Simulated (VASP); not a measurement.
# Rb2IrPb6 in VASP: single point with PBE

Aim: the single point of Rb2IrPb6 with PBE.

All numbers are computed with VASP 6.6.1; they aren't measurements. Logs are shortened: lines on timing, memory, paths and dates and some standing lists are left out, and cuts for length are marked.

**1. The cell of the first run**

The typed cell holds 9 atoms: a = 7.168 Å, b = 7.168 Å, c = 5.755 Å, α = 90.00°, β = 90.00°, γ = 60.00°.

**2. Single point, PBE**

Contents of INCAR:

```
  PREC = Accurate
  ENCUT = 520
  EDIFF = 1E-6
  ISMEAR = 1
  SIGMA = 0.0177
  LREAL = F
  LASPH = T
  NELM = 60
  ALGO = Normal
  ISIF = 2
  LWAVE = F
  LCHARG = F
  GGA = PE
  NBANDS = 66
```

Contents of KPOINTS:

```
Automatic mesh
0
Gamma
  4 4 5
```

Contents of POSCAR:

```
Rb2IrPb6
1.0
    3.5842400000      6.2080850000      0.0000000000
   -3.5842400000      6.2080850000      0.0000000000
    0.0000000000      0.0000000000      5.7545420000
Ir Rb Pb
1 2 6
Direct
    0.0000000000      0.0000000000      0.5000000000
    0.6667000000      0.6666000000      0.2033800000
    0.3333000000      0.3334000000      0.7966200000
    0.1565200000      0.1564800000      0.2798000000
    0.6870000000      0.1565200000      0.2798000000
    0.1564800000      0.6870000000      0.2798000000
    0.3130000000      0.8435200000      0.7202000000
    0.8435200000      0.8434800000      0.7202000000
    0.8434800000      0.3130000000      0.7202000000
```

Potentials or basis: VASP PAW PBE potentials, release 64 (Ir, Rb_sv, Pb_d).

Command:

```console
cat potpaw_PBE.64/Ir/POTCAR potpaw_PBE.64/Rb_sv/POTCAR potpaw_PBE.64/Pb_d/POTCAR > POTCAR
mpirun -np 1 vasp_std > vasp.out
```

OUTCAR:

```text
PREC = Accurate
   ENCUT = 520
   EDIFF = 1E-6
   ISMEAR = 1
   LREAL = F
   LASPH = T
   NELM = 60
   ISIF = 2
   GGA = PE

 ion  position               nearest neighbor table
   1  0.000  0.000  0.500-   4 2.32   8 2.32   7 2.32   6 2.32   5 2.32   9 2.32   2 4.48   3 4.48
                             3 4.48   2 4.48   2 4.48   3 4.48
   2  0.667  0.667  0.203-   9 3.54   8 3.54   7 3.54   5 3.61   4 3.61   6 3.61   6 3.61   4 3.61
                             5 3.61   9 3.70   8 3.70   7 3.70   1 4.48   1 4.48   1 4.48   3 4.75
   3  0.333  0.333  0.797-   6 3.54   4 3.54   5 3.54   8 3.61   7 3.61   9 3.61   9 3.61   7 3.61
                             8 3.61   6 3.70   4 3.70   5 3.70   1 4.48   1 4.48   1 4.48   2 4.75
   4  0.157  0.156  0.280-   1 2.32   7 3.19   9 3.19   6 3.37   5 3.37   3 3.54   2 3.61   2 3.61
                             3 3.70   7 3.76   9 3.76   5 3.80   6 3.80
   5  0.687  0.157  0.280-   1 2.32   9 3.19   8 3.19   4 3.37   6 3.37   3 3.54   2 3.61   2 3.61
                             3 3.70   9 3.76   8 3.76   4 3.80   6 3.80
   6  0.156  0.687  0.280-   1 2.32   8 3.19   7 3.19   4 3.37   5 3.37   3 3.54   2 3.61   2 3.61
                             3 3.70   8 3.76   7 3.76   4 3.80   5 3.80
   7  0.313  0.844  0.720-   1 2.32   4 3.19   6 3.19   8 3.37   9 3.37   2 3.54   3 3.61   3 3.61
                             2 3.70   4 3.76   6 3.76   8 3.80   9 3.80
   8  0.844  0.843  0.720-   1 2.32   6 3.19   5 3.19   7 3.37   9 3.37   2 3.54   3 3.61   3 3.61
                             2 3.70   6 3.76   5 3.76   9 3.80   7 3.80
   9  0.843  0.313  0.720-   1 2.32   5 3.19   4 3.19   8 3.37   7 3.37   2 3.54   3 3.61   3 3.61
                             2 3.70   5 3.76   4 3.76   8 3.80   7 3.80

  LATTYP: Found a hexagonal cell.
 ALAT       =     7.1684793189
 C/A-ratio  =     0.8027563091

  Lattice vectors:

 A1 = (   3.5842400000,  -6.2080850000,   0.0000000000)
 A2 = (   3.5842400000,   6.2080850000,   0.0000000000)
 A3 = (   0.0000000000,   0.0000000000,   5.7545420000)

Analysis of symmetry for initial positions (statically):
=====================================================================
 Subroutine PRICEL returns:
 Original cell was already a primitive cell.

 Routine SETGRP: Setting up the symmetry group for a
 hexagonal supercell.

 Subroutine GETGRP returns: Found  2 space group operations
 (whereof  2 operations were pure point group operations)
 out of a pool of 24 trial point group operations.

The static configuration has the point symmetry C_2 .

Analysis of symmetry for dynamics (positions and initial velocities):
=====================================================================
 Subroutine PRICEL returns:
 Original cell was already a primitive cell.

 Routine SETGRP: Setting up the symmetry group for a
 hexagonal supercell.

 Subroutine GETGRP returns: Found  2 space group operations
 (whereof  2 operations were pure point group operations)
 out of a pool of 24 trial point group operations.

The dynamic configuration has the point symmetry C_2 .

 Subroutine INISYM returns: Found  2 space group operations
 (whereof  2 operations are pure point group operations),
 and found     1 'primitive' translations

----------------------------------------------------------------------------------------

                                     Primitive cell

  volume of cell :     256.0917

  direct lattice vectors                    reciprocal lattice vectors
     3.584240000  6.208085000  0.000000000     0.139499587  0.080540134  0.000000000
    -3.584240000  6.208085000  0.000000000    -0.139499587  0.080540134  0.000000000
     0.000000000  0.000000000  5.754542000     0.000000000  0.000000000  0.173775776

  length of vectors
     7.168479319  7.168479319  5.754542000     0.161080253  0.161080253  0.173775776

  position of ions in fractional coordinates (direct lattice)
     0.000000000  0.000000000  0.500000000
     0.666700000  0.666600000  0.203380000
     0.333300000  0.333400000  0.796620000
     0.156520000  0.156480000  0.279800000
     0.687000000  0.156520000  0.279800000
     0.156480000  0.687000000  0.279800000
     0.313000000  0.843520000  0.720200000
     0.843520000  0.843480000  0.720200000
     0.843480000  0.313000000  0.720200000

  ion indices of the primitive-cell ions
   primitive index   ion index
                 1           1
                 2           2
                 3           3
                 4           4
                 5           5
                 6           6
                 7           7
                 8           8
                 9           9

----------------------------------------------------------------------------------------

 KPOINTS: Automatic mesh

Automatic generation of k-mesh.
 Grid dimensions read from file:
 generate k-points for:    4    4    5

 Generating k-lattice:

  Cartesian coordinates                     Fractional coordinates (reciprocal lattice)
     0.034874897  0.020135034  0.000000000     0.250000000  0.000000000  0.000000000
    -0.034874897  0.020135034  0.000000000     0.000000000  0.250000000  0.000000000
     0.000000000  0.000000000  0.034755155     0.000000000  0.000000000  0.200000000

  Length of vectors
     0.040270063  0.040270063  0.034755155

  Shift w.r.t. Gamma in fractional coordinates (k-lattice)
     0.000000000  0.000000000  0.000000000

 Subroutine IBZKPT returns following result:
 ===========================================

 Found     27 irreducible k-points:

 Following reciprocal coordinates:
            Coordinates               Weight
  0.000000  0.000000  0.000000      1.000000
  0.250000  0.000000  0.000000      4.000000
  0.000000  0.250000  0.000000      2.000000
  0.500000  0.000000  0.000000      2.000000
  0.000000  0.500000  0.000000      1.000000
  0.500000  0.250000  0.000000      2.000000
[... 16 lines left out ...]
  0.500000  0.000000  0.400000      4.000000
  0.000000  0.500000  0.400000      2.000000
 [... further k-points ...]
   k-points           NKPTS =     27   k-points in BZ     NKDIM =     27   number of bands    NBANDS=     66
   number of dos      NEDOS =    301   number of ions     NIONS =      9
   total plane-waves  NPLWV = 139968
   dimension x,y,z NGX =    54 NGY =   54 NGZ =   48
   dimension x,y,z NGXF=   108 NGYF=  108 NGZF=   96
   ions per type =               1   2   6
   NGX,Y,Z   is equivalent  to a cutoff of  12.52, 12.52, 13.87 a.u.
   NGXF,Y,Z  is equivalent  to a cutoff of  25.05, 25.05, 27.73 a.u.
 SYSTEM =  unknown system
   PREC   = accura    normal or accurate (medium, high low for compatibility)
   ISTART =      0    job   : 0-new  1-cont  2-samecut
   ICHARG =      2    charge: 1-file 2-atom 10-const
   ISPIN  =      1    spin polarized calculation?
   LNONCOLLINEAR =      F non collinear calculations
   LSORBIT =      F    spin-orbit coupling
   LASPH  =      T    aspherical Exc in radial PAW
   ENCUT  =  520.0 eV  38.22 Ry    6.18 a.u.  13.33 13.33 10.70*2*pi/ulx,y,z
   NELM   =     60;   NELMIN=  2; NELMDL= -5     # of ELM steps
   EDIFF  = 0.1E-05   stopping-criterion for ELM
   LREAL  =      F    real-space projection
   EDIFFG = 0.1E-04   stopping-criterion for IOM
   NSW    =      0    number of steps for IOM
   IBRION =     -1    ionic relax: 0-MD 1-quasi-New 2-CG
   NFREE  =      0    steps in history (QN), initial steepest desc. (CG)
   ISIF   =      2    stress and relaxation
   ISYM   =      2    0-nonsym 1-usesym 2-fastsym
   POTIM  = 0.5000    time-step for ionic-motion
   TEBEG  =    0.0;   TEEND  =   0.0 temperature during run
   PSTRESS=    0.0 pullay stress
   NELECT =     111.0000    total number of electrons
   NUPDOWN=      -1.0000    fix difference up-down
   EMIN   =  10.00;   EMAX   =-10.00  energy-range for DOS
   EFERMI =   0.00;   METHOD = LEGACY
   ISMEAR =     1;   SIGMA  =   0.02  broadening in eV -4-tet -1-fermi 0-gaus
   EFERMI_NEDOS =   21; number of points for ismear=-14 and -15
   IALGO  =     38    algorithm
   IMIX   =      4    mixing-type and parameters
     AMIX     =   0.40;   BMIX     =  1.00
     AMIX_MAG =   1.60;   BMIX_MAG =  1.00
  volume/ion in A,a.u.               =      28.45       192.02
  Fermi-wavevector in a.u.,A,eV,Ry     =   1.238941  2.341259 20.884603  1.534975
  Thomas-Fermi vector in A             =   2.373445
   LORBIT       =      0    0 simple, 1 ext, 2 COOP (PROOUT), +10 PAW based schemes
   GGA     = PE    functional components
   LHFCALC =     F    Hartree Fock is set to
   AEXX    =    0.0000 exact exchange contribution
   IVDW    =     0    specifies the selected vdW correction
   LEPSILON=     F    determine dielectric tensor
   LRPA    =     F    only Hartree local field effects (RPA)
 non-spin polarized calculation
 Methfessel and Paxton  Order N= 1 SIGMA  =   0.02
  energy-cutoff  :      520.00
  volume of cell :      256.09
 maximum number of plane-waves:      6915
 NGX is ok and might be reduce to    54

 number of electron     111.0000013 magnetization

 Free energy of the ion-electron system (eV)
  ---------------------------------------------------
  ext. energy  EPLUGINS =         0.00000000
  ---------------------------------------------------
  free energy    TOTEN  =       -23.15616034 eV

  energy without entropy =      -23.15572024  energy(sigma->0) =      -23.15601364

 E-fermi :   6.2139     XC(G=0):  -9.9308

 val. band max:        6.2112292878   @ k =   0.0000   0.2500   0.2000
 cond. band min:       6.3007414433   @ k =   0.2500   0.2500   0.2000
 fundamental gap:      0.0895121555
 Fermi energy:         6.2139104505

 k-point     1 :       0.0000    0.0000    0.0000
  band No.  band energies     occupation
      1     -21.0224      2.00000
      2     -21.0148      2.00000
      3     -11.3211      2.00000
      4     -11.1983      2.00000
      5     -11.1983      2.00000
      6     -11.1466      2.00000
[... 1645 lines left out ...]
     65      10.3950      0.00000
     66      10.8979      0.00000

 [... further k-points ...]

------------------------ aborting loop because EDIFF is reached ----------------------------------------

  FORCE on cell =-STRESS in cart. coord.  units (eV):
  Direction    XX          YY          ZZ          XY          YZ          ZX
  --------------------------------------------------------------------------------------
  -------------------------------------------------------------------------------------
  Total       47.0965078     47.0956515     39.3311134     -0.0007313      0.0001875     -0.0003247
  in kB      294.6481995    294.6428421    246.0658394     -0.0045750      0.0011729     -0.0020313
  external PRESSURE =     278.4522937 kB  Pullay stress =       0.0000000 kB

 VOLUME and BASIS-vectors are now :
 -----------------------------------------------------------------------------
  energy-cutoff  :      520.00
  volume of cell :      256.09
      direct lattice vectors                 reciprocal lattice vectors
     3.584240000  6.208085000  0.000000000     0.139499587  0.080540134  0.000000000
    -3.584240000  6.208085000  0.000000000    -0.139499587  0.080540134  0.000000000
     0.000000000  0.000000000  5.754542000     0.000000000  0.000000000  0.173775776

 POSITION                                       TOTAL-FORCE (eV/Angst)
 -----------------------------------------------------------------------------------
      0.00000      0.00000      2.87727         0.000003      0.000005      0.000000
      0.00036      8.27724      1.17036        -0.001220      0.000703     -0.153895
     -0.00036      4.13893      4.58418         0.001219     -0.000706      0.153895
      0.00014      1.94313      1.61012         0.000620      7.173455     -5.149234
      1.90137      5.23664      1.61012        -6.212099     -3.587228     -5.149223
     -1.90151      5.23640      1.61012         6.211893     -3.586468     -5.149106
     -1.90151      7.17977      4.14442         6.212085      3.587264      5.149234
      0.00014     10.47304      4.14442        -0.000582     -7.173449      5.149223
      1.90137      7.17953      4.14442        -6.211919      3.586423      5.149106
 -----------------------------------------------------------------------------------
    total drift:                                0.000013      0.000023     -0.000000

  FREE ENERGIE OF THE ION-ELECTRON SYSTEM (eV)
  ---------------------------------------------------
  free  energy   TOTEN  =       -23.1561603372 eV

  energy  without entropy=      -23.1557202361  energy(sigma->0) =      -23.15601364
```

Wall time 14 min (1 thread of Intel Xeon 8481C, shared host); peak memory 0.62 GiB.

Results:

```
Free energy            : -23.1562 eV
Pressure               : 27.8 GPa
Largest force          : 8.830 eV/Å
Band gap on the k mesh : zero (an odd number of electrons rules out a gap without spin polarisation)
```

Forces on the atoms (eV/Å):
```
Ir   0.000  0.000  0.000
Rb  -0.001  0.001 -0.154
Rb   0.001 -0.001  0.154
Pb   0.001  7.173 -5.149
Pb  -6.212 -3.587 -5.149
Pb   6.212 -3.586 -5.149
Pb   6.212  3.587  5.149
Pb  -0.001 -7.173  5.149
Pb  -6.212  3.586  5.149
```

Stress tensor (GPa, compression positive):
```
29.46  0.00  0.00
 0.00 29.46  0.00
 0.00  0.00 24.61
```

Caveat: the cell stands under pressure; spin-orbit coupling is left out, which moves the levels of the heavy elements; forces of over 1 eV/Å act on the atoms, so gaps and moduli don't describe the material at rest.

The gap in the log of VASP goes by the Fermi energy; the results here count the filled bands.